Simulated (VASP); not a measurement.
C:

```xyz
1
Lattice="-1.1841 1.1841 1.1841 1.1841 -1.1841 1.1841 1.1841 1.1841 -1.1841" Properties=species:S:1:pos:R:3 pbc="T T T"
C     0.0000    0.0000    0.0000
```

Base run:

| Property | Result |
| --- | --- |
| Program | VASP 6.6.1 |
| Functional | r2SCAN |
| Potentials or basis | VASP PAW PBE potentials, release 64 (C) |
| Cutoff | 580 eV |
| k mesh | 16 × 16 × 16 |
| Occupations | fermi-dirac, width 0.03 eV |
| Spin | no spin polarisation |

Its results: band gap on the k mesh zero (bands 2 and 3 overlap by 14.98 eV); pressure 3.3 GPa.

Problem. The run is repeated on the same cell with these changes: functional from r2SCAN to PBEsol; cutoff from 580 eV to 520 eV. What comes out?

Solution. Band gap on the k mesh zero (bands 2 and 3 overlap by 14.16 eV); pressure -7.3 GPa.

Caveats: the PAW data sets were made with another functional, which shifts forces and pressure a little; the cell stands under pressure (at least some runs); the cell stands under tension (at least some runs).

Cost: of two timed runs behind this, the shorter took 3.7 s of wall time and the longer 22 s, on one MPI rank of Intel Xeon 8481C. Launch command: `mpirun -np 1 vasp_std > vasp.out`. The hosts were shared with other jobs, which can slow a run.
